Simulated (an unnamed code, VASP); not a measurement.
## SiO2: VASP beside the unnamed code

```
Si O
1.0
     4.25490    0.00000    0.00000
     0.00000    4.25490    0.00000
     0.00000    0.00000    2.59740
Si O
2 4
Direct
  0.50000 0.50000 0.50000
  0.00000 0.00000 0.00000
  0.69443 0.69443 0.00000
  0.19443 0.80557 0.50000
  0.30557 0.30557 0.00000
  0.80557 0.19443 0.50000
```

Alike in both runs: task single point; functional LDA; k mesh 6 × 6 × 8; occupations gaussian, width 0.05 eV; no spin polarisation.

|  | VASP | unnamed code |
| --- | --- | --- |
| version | VASP 6.6.1 | unnamed code |
| potentials or method | VASP PAW LDA potentials, release 64 (Si, O), cutoff 520 eV | scalar-relativistic, plane waves, PAW |
| valence electrons in the cell | 32 | 32 |

```tsv
	VASP	unnamed code	unnamed code less VASP
gap on the k mesh at the Fermi level (eV)	5.53	5.54	+0.004
least direct gap on the mesh (eV)	5.53	5.54	+0.004
pressure (GPa)	-3.8	-4.9	-1.08
traceless stress, the component that is largest in VASP (GPa)	15.34	14.52	-0.816
rms of the force components (eV/Å)	0.196	0.221	+0.0251
```

LDA's correlation is that of Perdew and Zunger in VASP and of Perdew and Wang (1992) in the unnamed code. Atom by atom the forces differ by 0.025 eV/Å (rms over components).

Time and hardware:

- unnamed code: 3.8 s of wall time on 2 threads of an Arm Neoverse N1, started by `dft run input.yaml --threads 2 --pin off --max-ram 4096MiB --backend cpu --events-out ev --progress --plain --runs-dir out`.

Each run was timed once on a shared host, so it is rough. A run may also have computed things that aren't shown. The unnamed code was a development build.
